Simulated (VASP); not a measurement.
# SnTeSe in VASP: single point with HSE06

Aim: the single point of SnTeSe with HSE06.

All numbers are computed with VASP 6.6.1; they aren't measurements. Logs are shortened: lines on timing, memory, paths and dates and some standing lists are left out, and cuts for length are marked.

## Step 1: The cell of the first run

The cell holds a slab with vacuum, 3 atoms: a = 3.992 Å, b = 3.992 Å, c = 30.337 Å, α = 90.00°, β = 90.00°, γ = 120.00°.

## Step 2: Single point, HSE06

POSCAR

```
SnTeSe
1.0
    3.9915427638      0.0000000000      0.0000000000
   -1.9957713819      3.4567774338      0.0000000000
    0.0000000000      0.0000000000     30.3372957568
Sn Se Te
1 1 1
Direct
    0.0000000000      0.0000000000      0.2992540729
    0.3333333333      0.6666666667      0.3499058274
    0.6666666667      0.3333333333      0.2408337305
```

INCAR.step1

```
SYSTEM = SnTeSe
PREC = Accurate ; ENCUT = 520
EDIFF = 1E-5 ; ISMEAR = -1
SIGMA = 0.02 ; LREAL = .FALSE.
LASPH = .TRUE. ; NELM = 60
ALGO = Normal ; ISIF = 2
LWAVE = .TRUE. ; LCHARG = .FALSE.
LDIPOL = .TRUE. ; IDIPOL = 3
DIPOL = 0.5 0.5 0.297 ; NBANDS = 20
GGA = PE
```

INCAR.step2

```
SYSTEM = SnTeSe
PREC = Accurate ; ENCUT = 520
EDIFF = 1E-7 ; ISMEAR = -1
SIGMA = 0.02 ; LREAL = .FALSE.
LASPH = .TRUE. ; NELM = 60
ALGO = Normal ; ISIF = 2
LWAVE = .FALSE. ; LCHARG = .FALSE.
LDIPOL = .TRUE. ; IDIPOL = 3
DIPOL = 0.5 0.5 0.297 ; GGA = PE
LHFCALC = .TRUE. ; HFSCREEN = 0.2079
PRECFOCK = Normal ; NBANDS = 20
ISTART = 1
```

KPOINTS

```
regular mesh
0
G
  6 6 1
  0 0 0
```

Potentials or basis: VASP PAW PBE potentials, release 64 (Sn_d, Se, Te).

Run with:

```bash
cat potpaw_PBE.64/Sn_d/POTCAR potpaw_PBE.64/Se/POTCAR potpaw_PBE.64/Te/POTCAR > POTCAR
cp INCAR.step1 INCAR
mpirun -np 1 vasp_std > vasp.out
cp INCAR.step2 INCAR
mpirun -np 1 vasp_std > vasp.out
```

OUTCAR:

```text
SYSTEM = SnTeSe
   PREC = Accurate
   ENCUT = 520
   EDIFF = 1E-7
   ISMEAR = -1
   LREAL = .FALSE.
   LASPH = .TRUE.
   NELM = 60
   ISIF = 2
   GGA = PE
   LHFCALC = .TRUE.
   HFSCREEN = 0.2079
   PRECFOCK = Normal
   ISTART = 1

 ion  position               nearest neighbor table
   1  0.000  0.000  0.299-   2 2.77   2 2.77   2 2.77   3 2.91   3 2.91   3 2.91
   2  0.333  0.667  0.350-   1 2.77   1 2.77   1 2.77
   3  0.667  0.333  0.241-   1 2.91   1 2.91   1 2.91

  LATTYP: Found a hexagonal cell.
 ALAT       =     3.9915427638
 C/A-ratio  =     7.6003935200

  Lattice vectors:

 A1 = (   3.9915427638,   0.0000000000,   0.0000000000)
 A2 = (  -1.9957713819,   3.4567774338,   0.0000000000)
 A3 = (   0.0000000000,   0.0000000000,  30.3372957568)

Analysis of symmetry for initial positions (statically):
=====================================================================
 Subroutine PRICEL returns:
 Original cell was already a primitive cell.

 Routine SETGRP: Setting up the symmetry group for a
 hexagonal supercell.

 Subroutine GETGRP returns: Found  6 space group operations
 (whereof  6 operations were pure point group operations)
 out of a pool of 24 trial point group operations.

The static configuration has the point symmetry C_3v.

Analysis of symmetry for dynamics (positions and initial velocities):
=====================================================================
 Subroutine PRICEL returns:
 Original cell was already a primitive cell.

 Routine SETGRP: Setting up the symmetry group for a
 hexagonal supercell.

 Subroutine GETGRP returns: Found  6 space group operations
 (whereof  6 operations were pure point group operations)
 out of a pool of 24 trial point group operations.

The dynamic configuration has the point symmetry C_3v.

 Subroutine INISYM returns: Found  6 space group operations
 (whereof  6 operations are pure point group operations),
 and found     1 'primitive' translations

----------------------------------------------------------------------------------------

                                     Primitive cell

  volume of cell :     418.5902

  direct lattice vectors                    reciprocal lattice vectors
     3.991542764  0.000000000  0.000000000     0.250529697  0.144643388  0.000000000
    -1.995771382  3.456777434  0.000000000     0.000000000  0.289286776  0.000000000
     0.000000000  0.000000000 30.337295757     0.000000000  0.000000000  0.032962727

  length of vectors
     3.991542764  3.991542764 30.337295757     0.289286776  0.289286776  0.032962727

  position of ions in fractional coordinates (direct lattice)
     0.000000000  0.000000000  0.299254073
     0.333333333  0.666666667  0.349905827
     0.666666667  0.333333333  0.240833731

  ion indices of the primitive-cell ions
   primitive index   ion index
                 1           1
                 2           2
                 3           3

----------------------------------------------------------------------------------------

 KPOINTS: regular mesh

Automatic generation of k-mesh.
 Grid dimensions read from file:
 generate k-points for:    6    6    1

 Generating k-lattice:

  Cartesian coordinates                     Fractional coordinates (reciprocal lattice)
     0.041754950  0.024107231  0.000000000     0.166666667  0.000000000  0.000000000
     0.000000000  0.048214463  0.000000000     0.000000000  0.166666667  0.000000000
     0.000000000  0.000000000  0.032962727     0.000000000  0.000000000  1.000000000

  Length of vectors
     0.048214463  0.048214463  0.032962727

  Shift w.r.t. Gamma in fractional coordinates (k-lattice)
     0.000000000  0.000000000  0.000000000

 Subroutine IBZKPT returns following result:
 ===========================================

 Found      7 irreducible k-points:

 Following reciprocal coordinates:
            Coordinates               Weight
  0.000000  0.000000  0.000000      1.000000
  0.166667  0.000000  0.000000      6.000000
  0.333333  0.000000  0.000000      6.000000
  0.500000  0.000000  0.000000      3.000000
  0.166667  0.166667  0.000000      6.000000
  0.333333  0.166667  0.000000     12.000000
  0.333333  0.333333  0.000000      2.000000
   k-points           NKPTS =      7   k-points in BZ     NKDIM =     36   number of bands    NBANDS=     20
   number of dos      NEDOS =    301   number of ions     NIONS =      3
   total plane-waves  NPLWV = 216000
   dimension x,y,z NGX =    30 NGY =   30 NGZ =  240
   dimension x,y,z NGXF=    60 NGYF=   60 NGZF=  480
   ions per type =               1   1   1
   NGX,Y,Z   is equivalent  to a cutoff of  12.49, 12.49, 13.15 a.u.
   NGXF,Y,Z  is equivalent  to a cutoff of  24.99, 24.99, 26.30 a.u.
 SYSTEM =  SnTeSe
   PREC   = accura    normal or accurate (medium, high low for compatibility)
   ISTART =      1    job   : 0-new  1-cont  2-samecut
   ICHARG =      0    charge: 1-file 2-atom 10-const
   ISPIN  =      1    spin polarized calculation?
   LNONCOLLINEAR =      F non collinear calculations
   LSORBIT =      F    spin-orbit coupling
   LASPH  =      T    aspherical Exc in radial PAW
   ENCUT  =  520.0 eV  38.22 Ry    6.18 a.u.   7.42  7.42 56.41*2*pi/ulx,y,z
   NELM   =     60;   NELMIN=  2; NELMDL=  0     # of ELM steps
   EDIFF  = 0.1E-06   stopping-criterion for ELM
   LREAL  =      F    real-space projection
   EDIFFG = 0.1E-05   stopping-criterion for IOM
   NSW    =      0    number of steps for IOM
   IBRION =     -1    ionic relax: 0-MD 1-quasi-New 2-CG
   NFREE  =      0    steps in history (QN), initial steepest desc. (CG)
   ISIF   =      2    stress and relaxation
   ISYM   =      3    0-nonsym 1-usesym 2-fastsym
   POTIM  = 0.5000    time-step for ionic-motion
   TEBEG  =    0.0;   TEEND  =   0.0 temperature during run
   PSTRESS=    0.0 pullay stress
   NELECT =      26.0000    total number of electrons
   NUPDOWN=      -1.0000    fix difference up-down
   EMIN   =  10.00;   EMAX   =-10.00  energy-range for DOS
   EFERMI =   0.00;   METHOD = LEGACY
   ISMEAR =    -1;   SIGMA  =   0.02  broadening in eV -4-tet -1-fermi 0-gaus
   EFERMI_NEDOS =   21; number of points for ismear=-14 and -15
   IALGO  =     38    algorithm
   IMIX   =      1    mixing-type and parameters
     AMIX     =   0.40;   BMIX     =  1.00
     AMIX_MAG =   1.60;   BMIX_MAG =  1.00
  volume/ion in A,a.u.               =     139.53       941.60
  Fermi-wavevector in a.u.,A,eV,Ry     =   0.648340  1.225185  5.719140  0.420345
  Thomas-Fermi vector in A             =   1.716941
   LORBIT       =      0    0 simple, 1 ext, 2 COOP (PROOUT), +10 PAW based schemes
   GGA     = PE    functional components
   LHFCALC =     T    Hartree Fock is set to
   PRECFOCK=normal    Normal, Fast or Accurate (Low or Medium for compatibility)
   ENCUT4O =  -1.0   cutoff for four orbital integrals eV
   NKREDX  =     1    reduce k-point grid by
   NKREDY  =     1    reduce k-point grid by
   NKREDZ  =     1    reduce k-point grid by
   AEXX    =    0.2500 exact exchange contribution
   HFSCREEN=    0.2079 screening length (either q_TF or 0.3 A-1)
   HFSCREENC=   0.2079 screening length for correlation (either q_TF or 0.3 A-1)
   ENCUTFOCK=  -1.0 apply spherical cutoff to Coloumb kernel
   IVDW    =     0    specifies the selected vdW correction
   LEPSILON=     F    determine dielectric tensor
   LRPA    =     F    only Hartree local field effects (RPA)
 non-spin polarized calculation
  energy-cutoff  :      520.00
  volume of cell :      418.59
 maximum number of plane-waves:     11375
 NGX is ok and might be reduce to    30
  NGX = 24; NGY = 24; NGZ =180

 number of electron      25.9999995 magnetization

 dipolmoment           0.000000      0.000000      0.032071 electrons x Angstroem

 Free energy of the ion-electron system (eV)
  ---------------------------------------------------
  ext. energy  EPLUGINS =         0.00000000
  ---------------------------------------------------
  free energy    TOTEN  =       -13.53486820 eV

  energy without entropy =      -13.53486643  energy(sigma->0) =      -13.53486731

 E-fermi :  -3.3096     XC(G=0):  -1.9703

 val. band max:       -3.5150575179   @ k =   0.0000   0.0000   0.0000
 cond. band min:      -3.0960771651   @ k =   0.5000   0.0000   0.0000
 fundamental gap:      0.4189803528
 Fermi energy:        -3.3096004319

 k-point     1 :       0.0000    0.0000    0.0000
  band No.  band energies     occupation
      1     -27.3577      2.00000
      2     -27.3577      2.00000
      3     -27.3145      2.00000
      4     -27.3103      2.00000
      5     -27.3103      2.00000
      6     -18.2964      2.00000
[... 12 lines left out ...]
     19       2.0520      0.00000
     20       2.2448      0.00000

 k-point     2 :       0.1667    0.0000    0.0000
  band No.  band energies     occupation
      1     -27.3660      2.00000
      2     -27.3535      2.00000
      3     -27.3139      2.00000
      4     -27.3090      2.00000
      5     -27.3079      2.00000
      6     -18.0571      2.00000
[... 12 lines left out ...]
     19       2.4426      0.00000
     20       2.6590      0.00000

 k-point     3 :       0.3333    0.0000    0.0000
  band No.  band energies     occupation
      1     -27.3838      2.00000
      2     -27.3480      2.00000
      3     -27.3195      2.00000
      4     -27.3000      2.00000
      5     -27.2985      2.00000
      6     -17.4773      2.00000
[... 12 lines left out ...]
     19       3.0987      0.00000
     20       3.4955      0.00000

 k-point     4 :       0.5000    0.0000    0.0000
  band No.  band energies     occupation
      1     -27.3930      2.00000
      2     -27.3467      2.00000
      3     -27.3222      2.00000
      4     -27.2946      2.00000
      5     -27.2931      2.00000
      6     -17.1073      2.00000
[... 12 lines left out ...]
     19       4.5381      0.00000
     20       4.6480      0.00000

 k-point     5 :       0.1667    0.1667    0.0000
  band No.  band energies     occupation
      1     -27.3757      2.00000
      2     -27.3523      2.00000
      3     -27.3149      2.00000
      4     -27.3084      2.00000
      5     -27.2987      2.00000
      6     -17.6414      2.00000
[... 12 lines left out ...]
     19       3.0494      0.00000
     20       3.3637      0.00000

 k-point     6 :       0.3333    0.1667    0.0000
  band No.  band energies     occupation
      1     -27.3845      2.00000
      2     -27.3540      2.00000
      3     -27.3168      2.00000
      4     -27.3010      2.00000
      5     -27.2935      2.00000
      6     -17.1260      2.00000
[... 12 lines left out ...]
     19       3.9961      0.00000
     20       4.4558      0.00000

 k-point     7 :       0.3333    0.3333    0.0000
  band No.  band energies     occupation
      1     -27.3736      2.00000
      2     -27.3676      2.00000
      3     -27.3070      2.00000
      4     -27.3064      2.00000
      5     -27.2951      2.00000
      6     -16.9407      2.00000
[... 12 lines left out ...]
     19       4.7809      0.00000
     20       5.0690      0.00000

------------------------ aborting loop because EDIFF is reached ----------------------------------------

 vacuum level on the upper side and lower side of the slab       (xc-potential included)         0.208        -0.205

  FORCE on cell =-STRESS in cart. coord.  units (eV):
  Direction    XX          YY          ZZ          XY          YZ          ZX
  --------------------------------------------------------------------------------------
  -------------------------------------------------------------------------------------
  Total       -0.5970558     -0.5970558     -0.6588906      0.0000000      0.0000000     -0.0000000
  in kB       -2.2852643     -2.2852643     -2.5219406      0.0000000      0.0000000     -0.0000000
  external PRESSURE =      -2.3641564 kB  Pullay stress =       0.0000000 kB

 VOLUME and BASIS-vectors are now :
 -----------------------------------------------------------------------------
  energy-cutoff  :      520.00
  volume of cell :      418.59
      direct lattice vectors                 reciprocal lattice vectors
     3.991542764  0.000000000  0.000000000     0.250529697  0.144643388  0.000000000
    -1.995771382  3.456777434  0.000000000     0.000000000  0.289286776  0.000000000
     0.000000000  0.000000000 30.337295757     0.000000000  0.000000000  0.032962727

 POSITION                                       TOTAL-FORCE (eV/Angst)
 -----------------------------------------------------------------------------------
      0.00000      0.00000      9.07856        -0.000000      0.000000     -0.044632
     -0.00000      2.30452     10.61520         0.000000     -0.000000     -0.172360
      1.99577      1.15226      7.30624         0.000000     -0.000000      0.216992
 -----------------------------------------------------------------------------------
    total drift:                               -0.000000     -0.000000     -0.000032

  FREE ENERGIE OF THE ION-ELECTRON SYSTEM (eV)
  ---------------------------------------------------
  free  energy   TOTEN  =       -13.5348681951 eV

  energy  without entropy=      -13.5348664278  energy(sigma->0) =      -13.53486731

 vacuum level on the upper side and lower side of the slab         2.407         1.987
```

Wall time 36 min (1 thread of Intel Xeon Platinum 8559C (Emerald Rapids), shared host); peak memory 0.75 GiB.

What came out:

| Item | Value |
| --- | --- |
| Free energy | -13.5349 eV |
| Largest force | 0.217 eV/Å |
| Band gap on the k mesh | 0.42 eV (least direct gap 1.08 eV) |

Forces on the atoms (eV/Å):
```
Sn   0.000  0.000 -0.045
Se   0.000  0.000 -0.172
Te   0.000  0.000  0.217
```

Levels at points of the mesh, in eV from the valence-band top:
```csv
k point,band 9,band 10,band 11,band 12,band 13,band 14,band 15,band 16,band 17,band 18
"(0.00, 0.00, 0.00)",-1.72,-1.38,-1.38,0.00,0.00,1.28,3.32,4.33,4.33,5.17
"(0.50, 0.00, 0.00)",-5.11,-2.95,-2.94,-1.24,-0.66,0.42,4.04,5.09,5.43,5.63
```

Caveat: the PAW data sets were made with another functional, which shifts forces and pressure a little; spin-orbit coupling is left out, which moves the levels of the heavy elements.
